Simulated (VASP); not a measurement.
Crystal: Ni.

```xyz
2
Lattice="2.4480 0.0000 0.0000 -1.2240 2.1200 0.0000 0.0000 0.0000 4.0728" Properties=species:S:1:pos:R:3 pbc="T T T"
Ni    0.0000    1.4134    1.0182
Ni    1.2240    0.7067    3.0546
```

This isn't the form of Ni at room conditions, which is fcc.

| Property | Result |
| --- | --- |
| Program | VASP 6.6.1 |
| Task | relaxation of cell and atoms |
| Functional | LDA |
| Potentials or basis | VASP PAW LDA potentials, release 64 (Ni) |
| Cutoff | 600 eV |
| k mesh | 13 × 13 × 7 |
| Occupations | fermi-dirac, width 0.1 eV |
| Spin | collinear spin, ferromagnetic start |
| Starting moments | [1.5, 1.5] μB |

At the start: pressure -10.7 GPa; volume 10.57 Å³/atom.

Question: Where does the relaxation end?

Answer: Over 12 steps the energy falls by 18.7 meV/atom and the volume is 10.07 Å³/atom (-4.7 %); space group P6_3/mmc (No. 194, to 0.1 Å) before and after; moment 1.14 μB per cell.

The path:
```
step  energy change (eV)  largest force (eV/Å)  pressure (GPa)  volume (Å³)
   1              0.0000                0.0000          -10.69        21.14
   2              0.0132                0.0000           15.80        19.05
   3             -0.0364                0.0000            0.14        20.13
   4             -0.0364                0.0000            0.31        20.11
   5             -0.0374                0.0000            0.14        20.12
   6             -0.0374                0.0000            0.16        20.12
   7             -0.0374                0.0000            0.17        20.12
   8             -0.0374                0.0000            0.14        20.12
   9             -0.0374                0.0000            0.11        20.12
  10             -0.0374                0.0000            0.28        20.12
  11             -0.0374                0.0000           -0.48        20.17
  12             -0.0374                0.0000           -0.03        20.14
```

Final structure:
```
Ni
1.0
     2.42074    0.00000    0.00000
    -1.21037    2.09642    0.00000
     0.00000    0.00000    3.96786
Ni
2
Direct
  0.33333 0.66667 0.25000
  0.66667 0.33333 0.75000
```

Time and hardware: the LDA cell relaxation behind this (2 atoms in its input) took 4.8 min on one MPI rank of Intel Xeon 8481C. Command: `mpirun -np 1 vasp_std > vasp.out`. The host was shared with other jobs.
